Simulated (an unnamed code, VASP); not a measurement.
## As: VASP beside the unnamed code

```xyz
2
Lattice="2.5123 0.0000 0.0000 -1.2562 2.1757 0.0000 0.0000 0.0000 4.0700" Properties=species:S:1:pos:R:3 pbc="T T T"
As    0.0000    1.4505    1.0175
As    1.2562    0.7252    3.0525
```

Alike in both runs: task relaxation of cell and atoms; functional PBE; k mesh 15 × 15 × 8; occupations fermi-dirac, width 0.08 eV; no spin polarisation.

|  | VASP | unnamed code |
| --- | --- | --- |
| version | VASP 6.6.1 | unnamed code |
| potentials or method | VASP PAW PBE potentials, release 64 (As) | PAW with the unnamed code's default frozen-core files, scalar-relativistic |
| plane-wave cutoff (eV) | 600 | 420 |
| valence electrons in the cell | 10 | 30 |

The unnamed code gave:

| Item | Value |
| --- | --- |
| relaxed volume (Å³/atom) | 19.28 |
| relaxed length of the cell vector where the two differ most in proportion (Å) | 2.983 |

Q: Estimate VASP's values.

A: Relaxed volume (Å³/atom): 19.29; relaxed length of the cell vector where the two differ most in proportion (Å): 2.984.

VASP's potentials hold 10 valence electrons a cell and the unnamed code's 30, so a difference there can come from the potentials and not from the codes.

Noted on VASP's run: the volume moved by over 15 %.
